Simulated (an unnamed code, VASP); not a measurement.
# Two plane-wave programs on Cd2HgTe3

```
CELL_PARAMETERS angstrom
-2.19199 2.19199 9.29981
2.19199 -2.19199 9.29981
2.19199 2.19199 -9.29981
ATOMIC_POSITIONS crystal
Cd 0.66667 0.66667 0.00000
Cd 0.33333 0.33333 0.00000
Hg 0.00000 0.00000 0.00000
Te 0.58333 0.08333 0.50000
Te 0.25000 0.75000 0.50000
Te 0.91667 0.41667 0.50000
```

Alike in both runs: task relaxation of cell and atoms; functional PBE; k mesh 6 × 6 × 6; occupations gaussian, width 0.1 eV; no spin polarisation.

```csv
,VASP,unnamed code
version,VASP 6.6.1,unnamed code
potentials or method,"VASP PAW PBE potentials, release 64 (Cd, Hg, Te)","scalar-relativistic, plane waves, PAW"
plane-wave cutoff (eV),600,420
valence electrons in the cell,54,108
```

|  | VASP | unnamed code | unnamed code less VASP |
| --- | --- | --- | --- |
| gap on the k mesh at the Fermi level, each at its own relaxed structure (eV) | none | none | - |
| relaxed volume (Å³/atom) | 36.42 | 36.35 | -0.069 |
| relaxed length of the cell vector where the two differ most in proportion (Å) | 10.479 | 10.458 | -0.0212 |

A gap of «none» marks a metal or a gap that the smearing closes. VASP's potentials hold 54 valence electrons a cell and the unnamed code's 108, so a difference there can come from the potentials and not from the codes.

Spin-orbit coupling is off throughout. Noted on VASP's run: the volume moved by over 15 %.

Run times:

- unnamed code: 5.6 min of wall time on 1 thread of an Intel Xeon at 2.5 GHz (Skylake/Cascade Lake), started by `dft run input.yaml --threads 1 --pin off --max-ram 2560MiB --backend cpu --events-out ev --progress --plain --runs-dir out`.

Each time is that of a single run on a shared host, so it is rough. The unnamed code's time covers its whole relaxation, of 5 steps. The unnamed code was a development build.
